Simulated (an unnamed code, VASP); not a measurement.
HfBiBr2 in VASP and in the unnamed code

INCAR

```
  PREC = Accurate
  ENCUT = 520
  EDIFF = 1E-6
  ISMEAR = 0
  SIGMA = 0.1
  LREAL = False
  LASPH = True
  NELM = 60
  ALGO = Normal
  ISIF = 2
  LWAVE = False
  LCHARG = False
  GGA = PE
  NBANDS = 28
```

KPOINTS

```
regular mesh
0
Gamma
  4 4 6
```

Contents of POSCAR:

```
HfBiBr2
1.0
    6.0112416100      0.0000000000      0.0000000000
    0.0000000000      6.0112416100      0.0000000000
    0.0000000000      0.0000000000      2.7042194000
Hf Bi Br
1 1 2
Direct
    0.0000000000      0.0000000000      0.0000000000
    0.5000000000      0.5000000000      0.5000000000
    0.5000000000      0.0000000000      0.0000000000
    0.0000000000      0.5000000000      0.0000000000
```

Input for the unnamed code:

```yaml
crystal:
  lattice:
    - [6.01124161, 0.0, 0.0]
    - [0.0, 6.01124161, 0.0]
    - [0.0, 0.0, 2.7042194]
  atoms:
    - { symbol: Hf, position: [0.0, 0.0, 0.0] }
    - { symbol: Bi, position: [0.5, 0.5, 0.5] }
    - { symbol: Br, position: [0.5, 0.0, 0.0] }
    - { symbol: Br, position: [0.0, 0.5, 0.0] }
basis:
  ecutwfc: 420
kpoints:
  mp_grid: { grid: [4, 4, 6] }
hamiltonian:
  xc: pbe
scf:
  occupations: { method: gaussian, width: 0.1 }
  lower_state_search: "off"
output:
  forces: true
  stress: true
  eigenvalues: true
```

Alike in both runs: task single point; functional PBE; k mesh 4 × 4 × 6; occupations gaussian, width 0.1 eV; no spin polarisation.

|  | VASP | unnamed code |
| --- | --- | --- |
| version | VASP 6.6.1 | unnamed code |
| potentials or method | VASP PAW PBE potentials, release 64 (Hf_pv, Bi_d, Br) | scalar-relativistic, plane waves, PAW |
| plane-wave cutoff (eV) | 520 | 420 |
| valence electrons in the cell | 39 | 55 |

The unnamed code gave:

```
gap on the k mesh at the Fermi level (eV)                     : none
pressure (GPa)                                                : 13.5
traceless stress, the component that is largest in VASP (GPa) : 17.32
```

Problem. Which values does VASP return?

Solution. gap on the k mesh at the Fermi level (eV): none; pressure (GPa): 13.3; traceless stress, the component that is largest in VASP (GPa): 17.24.

A gap of «none» marks a metal or a gap that the smearing closes. The functional is the same, so the differences come from potentials, cutoffs and numerics. VASP's potentials hold 39 valence electrons a cell and the unnamed code's 55, so a difference there can come from the potentials and not from the codes.

The k mesh is coarse, so the values compare programs but aren't converged. Neither program's run includes spin-orbit coupling.

Cost of the runs:

|  | VASP | unnamed code |
| --- | --- | --- |
| wall time | not given | 5.9 s |
| run on | 1 core | 1 thread |
| processor | Intel Xeon Platinum 8559C (Emerald Rapids) | Arm Neoverse V1 |
| launch command | `mpirun -np 1 vasp_std > vasp.out` | `dft run input.yaml --threads 1 --pin off --max-ram 2048MiB --backend cpu --events-out ev --progress --plain --runs-dir out` |

Each run was timed once on a host shared with other jobs, which can slow it. A time includes anything else that the run computed. The unnamed code was a development build. These times show the scale of the cost.
